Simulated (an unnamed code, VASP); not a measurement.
# Two plane-wave programs on AlGa3N4

```
CELL_PARAMETERS angstrom
5.86402 0.06613 0.12205
0.07023 5.63051 -0.13019
0.12447 -0.13362 5.73121
ATOMIC_POSITIONS crystal
Al 0.82236 0.29496 0.26560
Al 0.14248 0.90324 0.94905
Ga 0.25349 0.39154 0.61863
Ga 0.58588 0.90664 0.31747
Ga 0.10200 0.79127 0.41684
Ga 0.59282 0.12466 0.77609
Ga 0.40576 0.42550 0.11964
Ga 0.82107 0.63351 0.77392
N 0.31608 0.74299 0.67847
N 0.34217 0.75638 0.16719
N 0.90452 0.97264 0.23243
N 0.27148 0.20860 0.89526
N 0.50963 0.25728 0.40669
N 0.55302 0.80470 0.64344
N 0.98011 0.47769 0.47120
N 0.71958 0.37633 0.96627
```

Alike in both runs: functional PBEsol; k mesh 3 × 3 × 3; occupations gaussian, width 0.1 eV; no spin polarisation.

The unnamed code relaxed the structure, and its values are those at the end. VASP's run is a single point on that final structure, the one shown.

|  | VASP | unnamed code |
| --- | --- | --- |
| version | VASP 6.6.1 | unnamed code |
| potentials or method | VASP PAW PBE potentials, release 64 (Al, Ga_d, N) | scalar-relativistic, plane waves, PAW |
| plane-wave cutoff (eV) | 520 | 420 |
| valence electrons in the cell | 124 | 124 |

```csv
,VASP,unnamed code,unnamed code less VASP
gap on the k mesh at the Fermi level (eV),1.34,1.34,+0.001
least direct gap on the mesh (eV),1.50,1.50,+0.001
rms of the force components (eV/Å),0.017,0.011,-0.0055
```

VASP's potentials were made for PBE, not for PBEsol.

Run times:

|  | unnamed code | VASP |
| --- | --- | --- |
| wall time | 40 s | not given |
| run on | 2 threads | 1 core |
| processor | AMD EPYC 7R13 (Zen 3) | AMD EPYC 7R13 |
| launch command | `dft run input.yaml --threads 2 --pin off --max-ram 5120MiB --backend cpu --events-out ev --progress --plain --runs-dir out` | `mpirun -np 1 vasp_std > vasp.out` |

Each time is that of a single run on a shared host, so it is rough. The unnamed code's time covers its whole relaxation, of 4 steps. The unnamed code was a development build.
